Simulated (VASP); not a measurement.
# Ti: single point with LDA

Ti:

```
CELL_PARAMETERS angstrom
0.00000 1.99123 1.99123
1.99123 0.00000 1.99123
1.99123 1.99123 0.00000
ATOMIC_POSITIONS crystal
Ti 0.00000 0.00000 0.00000
```

This isn't the form of Ti at room conditions, which is hcp.

```json
{
  "Program": "VASP 6.6.1",
  "Task": "single point",
  "Functional": "LDA",
  "Potentials or basis": "VASP PAW LDA potentials, release 64 (Ti_sv)",
  "Cutoff": "500 eV",
  "k mesh": "17 × 17 × 17",
  "Occupations": "fermi-dirac, width 0.1 eV",
  "Spin": "no spin polarisation",
  "Dipole correction": "no",
  "Further INCAR settings": "ALGO = Normal; EDIFF = 1e-06; NBANDS = 12"
}
```

| Property | Result |
| --- | --- |
| Pressure | 1.9 GPa |
| Band gap on the k mesh | zero (bands 6 and 7 overlap by 1.40 eV) |

Levels at points of the mesh, in eV from the Fermi level:
```
           k point  band 3  band 4  band 5  band 6  band 7  band 8  band 9  band 10
(0.00, 0.00, 0.00)  -31.97  -31.97   -6.23    0.89    0.89    0.89    2.73     2.73
```

It took 20 s on 1 thread of Intel Xeon 8481C, on a shared host, peak memory 0.15 GiB.
